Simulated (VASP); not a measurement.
TiOs, 2 atoms in the cell. Symmetry: P4/mmm, No. 123, tetragonal system. The conventional cell has a = 3.049 Å, b = 3.049 Å, c = 3.080 Å, α = 90.00°, β = 90.00°, γ = 90.00°. Ti (site symmetry 4/mmm) has 8 Os at 2.65 Å and 6 Ti at 3.05 to 3.08 Å within 3.5 Å. Within 3.5 Å of Os (site symmetry 4/mmm) lie 8 Ti at 2.65 Å and 6 Os at 3.05 to 3.08 Å.  This cell differs from its parent crystal: equal xx and yy strain of -1 %.

| Quantity | Value |
| --- | --- |
| Program | VASP 6.6.1 |
| Task | electric field gradients |
| Functional | PBEsol |
| Potentials or basis | VASP PAW PBE potentials, release 64 (Ti_sv, Os) |
| Cutoff | 520 eV |
| k mesh | 13 × 13 × 13 |
| Occupations | fermi-dirac, width 0.03 eV |
| Spin | no spin polarisation |
| Dipole correction | no |
| Further INCAR settings | ALGO = Normal; EDIFF = 1e-08; NBANDS = 17 |

Potentials or basis: VASP PAW PBE potentials, release 64 (Ti_sv, Os).

Command:

```sh
$ cat potpaw_PBE.64/Ti_sv/POTCAR potpaw_PBE.64/Os/POTCAR > POTCAR
$ mpirun -np 1 vasp_std > vasp.out
```

Hardware: 1 thread of Intel(R) Xeon(R) 6975P-C (Granite Rapids) (shared host).

How long does it take, and how much memory?

Wall time 40 s on 1 thread of Intel(R) Xeon(R) 6975P-C (Granite Rapids), on a shared host, peak memory 0.22 GiB. Counts: scf iterations 17, k points 196.
